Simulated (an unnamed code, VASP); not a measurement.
## Two plane-wave programs on HfO2

The input INCAR:

```
PREC     = Accurate       # precision mode
ENCUT    = 520            # plane-wave cutoff, eV
EDIFF    = 1E-6           # SCF threshold, eV
ISMEAR   = 0              # smearing method
SIGMA    = 0.05           # smearing width, eV
LREAL    = F              # projectors in reciprocal space
LASPH    = T              # aspherical terms in the spheres
NELM     = 120            # most SCF steps
ALGO     = Normal         # electronic algorithm
ISIF     = 2              # what is computed and relaxed
LWAVE    = F              # write WAVECAR
LCHARG   = T              # write CHGCAR
LDIPOL   = T            
IDIPOL   = 3            
DIPOL    = 0.5 0.5 0.256
GGA      = PE             # functional
IVDW     = 12             # dispersion correction
LELF     = T              # ELF
LVHAR    = T            
LVACPOTAV= T            
NBANDS   = 18             # bands
GGA_COMPAT= F            
NELMDL   = -8
```

Contents of KPOINTS:

```
Automatic mesh
0
Gamma
  9 9 1
```

File POSCAR:

```
HfO2
1.0
    3.2429183019      0.0000000000      0.0000000000
   -1.6214591509      2.8084496318      0.0000000000
    0.0000000000      0.0000000000     21.3941624576
Hf O
1 2
Direct
    0.0000000000      0.0000000000      0.2558427153
    0.3333333333      0.6666666667      0.3013476803
    0.6666666667      0.3333333333      0.2103377503
```

Input for the unnamed code:

```yaml
crystal:
  lattice:
    - [3.2429183019, 0.0, 0.0]
    - [-1.6214591509, 2.8084496318, 0.0]
    - [0.0, 0.0, 21.3941624576]
  atoms:
    - { symbol: Hf, position: [0.0, 0.0, 0.2558427153] }
    - { symbol: O, position: [0.3333333333, 0.6666666667, 0.3013476803] }
    - { symbol: O, position: [0.6666666667, 0.3333333333, 0.2103377503] }
basis:
  ecutwfc: 420
kpoints:
  mp_grid: { grid: [9, 9, 1] }
hamiltonian:
  xc: pbe
  pseudopotentials: { kind: paw, paw: { folder: soft_1 } }
  dispersion: d3bj
scf:
  occupations: { method: gaussian, width: 0.05 }
output:
  forces: true
  eigenvalues: true
efield:
  axis: 3
  dipole_correction: true
  ramp_width: 0.04
```

Alike in both runs: task single point; functional PBE; dispersion D3(BJ); k mesh 9 × 9 × 1; occupations gaussian, width 0.05 eV; no spin polarisation.

|  | VASP | unnamed code |
| --- | --- | --- |
| version | VASP 6.6.1 | unnamed code |
| potentials or method | VASP PAW PBE potentials, release 64 (Hf_pv, O), cutoff 520 eV | scalar-relativistic, plane waves, PAW |
| valence electrons in the cell | 22 | 38 |

|  | VASP | unnamed code | unnamed code less VASP |
| --- | --- | --- | --- |
| gap on the k mesh at the Fermi level (eV) | 4.88 | 4.87 | -0.005 |
| least direct gap on the mesh (eV) | 5.08 | 5.08 | -0.002 |
| rms of the force components (eV/Å) | 0.098 | 0.000 | -0.0978 |

Atom by atom the forces differ by 0.098 eV/Å (rms over components). VASP's potentials hold 22 valence electrons a cell and the unnamed code's 38, so a difference there can come from the potentials and not from the codes.

Neither program's run includes spin-orbit coupling.

How long it took:

|  | unnamed code | VASP |
| --- | --- | --- |
| wall time | 11 s | not given |
| run on | 1 thread | 1 core |
| processor | Arm Neoverse N1 | Intel Xeon 6975P-C (Granite Rapids) |
| launch command | `dft run input.yaml --threads 1 --pin off --max-ram 3072MiB --backend cpu --events-out ev --progress --plain --runs-dir out` | `mpirun -np 1 vasp_std > vasp.out` |

Each run was timed once on a host shared with other jobs, which can slow it. A run may also have computed things that aren't shown. The unnamed code was a development build. These times show the scale of the cost.
